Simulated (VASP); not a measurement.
Write the native input for VASP 6.6.1 that does the following.

| Quantity | Value |
| --- | --- |
| Task | relaxation of cell and atoms |
| Functional | PBE |
| Potentials or basis | VASP PAW PBE potentials, release 64 (Si, Se) |
| Cutoff | 600 eV |
| k mesh | 4 × 4 × 6 |
| Occupations | gaussian, width 0.1 eV |
| Spin | no spin polarisation |
| Dipole correction | no |
| Further INCAR settings | ALGO = Normal; EDIFF = 1e-06; IBRION = 2; EDIFFG = -0.04; NSW = 90; ISIF = 3 |

The structure of SiSe4 lies in POSCAR:

```
SiSe4
1.0
    3.9482889200     -4.1459774000      0.0000000000
    3.9482889200      4.1459774000      0.0000000000
    0.0000000000      0.0000000000      3.5454429300
Si Se
1 4
Direct
    0.0000000000      0.0000000000      0.0000000000
    0.8105999900      0.1894000100      0.5000000000
    0.1894000100      0.8105999900      0.5000000000
    0.2852000000      0.2852000000      0.0000000000
    0.7148000000      0.7148000000      0.0000000000
```

The cell was generated, and may not be a known phase.

The input as run:

INCAR

```
SYSTEM = SiSe4
  PREC = Accurate
  ENCUT = 600
  EDIFF = 1E-6
  ISMEAR = 0
  SIGMA = 0.1
  LREAL = .False.
  LASPH = .True.
  NELM = 80
  ALGO = Normal
  ISIF = 3
  LWAVE = .False.
  LCHARG = .False.
  GGA = PE
  IBRION = 2
  NSW = 90
  EDIFFG = -0.04
```

KPOINTS

```
regular mesh
0
Gamma
  4 4 6
  0 0 0
```

Potentials or basis: VASP PAW PBE potentials, release 64 (Si, Se).

The run is started by

```sh
$ cat potpaw_PBE.64/Si/POTCAR potpaw_PBE.64/Se/POTCAR > POTCAR
$ mpirun -np 1 vasp_std > vasp.out
```

It gave:

```yaml
Relaxed_volume: 23.05 Å³/atom
Relaxed_cell: a = 6.027 Å, b = 6.027 Å, c = 3.183 Å, α = 90.00°, β = 90.00°, γ = 85.27°
Space_group_after_relaxing_to_0.1_Å: Cmmm (No. 65)
Energy_gained_by_relaxing: 110.2 meV/atom
Ionic_steps: 30
Pressure_after_relaxing: 0.1 GPa
Largest_force_after_relaxing: 0.027 eV/Å
Band_gap_on_the_k_mesh: zero (bands 14 and 15 overlap by 2.50 eV)
```

Run time: 14 min on 1 thread of Oxide Virtual Turin-like Processor (shared host), peak memory 0.25 GiB.
